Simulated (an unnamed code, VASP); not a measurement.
## One calculation of BiO, two programs

```
CELL_PARAMETERS angstrom
1.99990 1.15464 3.12233
-1.99990 1.15464 3.12233
0.00000 -2.30928 3.12233
ATOMIC_POSITIONS crystal
Bi 0.00727 0.00727 0.00727
O 0.26773 0.26773 0.26773
```

Alike in both runs: task single point; functional PBE; k mesh 6 × 6 × 6; occupations tetrahedron; no spin polarisation.

|  | VASP | unnamed code |
| --- | --- | --- |
| version | VASP 6.6.1 | unnamed code |
| potentials or method | VASP PAW PBE potentials, release 64 (Bi_d, O), cutoff 600 eV | scalar-relativistic, plane waves, PAW |
| valence electrons in the cell | 21 | 21 |

|  | VASP | unnamed code | unnamed code less VASP |
| --- | --- | --- | --- |
| gap on the k mesh at the Fermi level (eV) | none | none | - |
| pressure (GPa) | 0.2 | 0.2 | 0.00 |
| traceless stress, the component that is largest in VASP (GPa) | 0.05 | 0.07 | +0.012 |
| rms of the force components (eV/Å) | 0.007 | 0.006 | -0.0009 |

Atom by atom the forces differ by 0.001 eV/Å (rms over components). A gap of «none» marks a metal or a gap that the smearing closes. The unnamed code's warnings: band table not solved further, force scf threshold loose, stress scf threshold loose, tetrahedron derivatives may miss energy slope.

Spin-orbit coupling is off throughout.

Time and hardware:

- unnamed code: 3.6 s of wall time on 1 thread (processor not recorded), started by `dft run input.yaml --threads 1 --pin off --max-ram 1331MiB --backend cpu --events-out ev --progress --plain --runs-dir out`.

Each time is that of a single run on a host shared with other jobs, which can slow it. A time includes anything else that the run computed. The unnamed code was a development build.
